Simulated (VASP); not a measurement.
Set up this calculation in VASP 6.6.1, as the native input.

```
Task                   : single point
Functional             : PBE
Potentials or basis    : VASP PAW PBE potentials, release 64 (Sr_sv, Te)
Cutoff                 : 500 eV
k mesh                 : 4 × 4 × 4
Occupations            : gaussian, width 0.01 eV
Spin                   : no spin polarisation
Dipole correction      : no
Further INCAR settings : ALGO = Normal; EDIFF = 1e-06; NBANDS = 15
```

The structure of SrTe lies in POSCAR:

```
SrTe
1.0
    0.0000000000      3.6689593246      3.6689593246
    3.6689593246      0.0000000000      3.6689593246
    3.6689593246      3.6689593246      0.0000000000
Sr Te
1 1
Direct
    0.0000000000      0.0000000000      0.0000000000
    0.2500000000      0.2500000000      0.2500000000
```

This cell differs from its parent crystal: strain -1.5%.

These files were run (other wordings do the same):

INCAR

```
PREC = Accurate
ENCUT = 500
EDIFF = 1E-6
ISMEAR = 0
SIGMA = 0.01
LREAL = False
LASPH = True
NELM = 120
ALGO = Normal
ISIF = 2
LWAVE = False
LCHARG = False
GGA = PE
NBANDS = 15
GGA_COMPAT = False
```

KPOINTS

```
Automatic mesh
0
Gamma
  4 4 4
```

Potentials or basis: VASP PAW PBE potentials, release 64 (Sr_sv, Te).

Run with:

```sh
$ cat potpaw_PBE.64/Sr_sv/POTCAR potpaw_PBE.64/Te/POTCAR > POTCAR
$ mpirun -np 1 vasp_std > vasp.out
```

It gave:

The pressure is 1.3 GPa and the band gap on the k mesh is 2.86 eV (least direct gap 3.05 eV).

Caveat: the cell differs from its parent crystal (strain -1.5%); spin-orbit coupling is left out, which moves the levels of the heavy elements.

Wall time 13 s on 1 thread of Intel(R) Xeon(R) Platinum 8559C (Emerald Rapids), with other jobs on the host, peak memory 0.23 GiB.
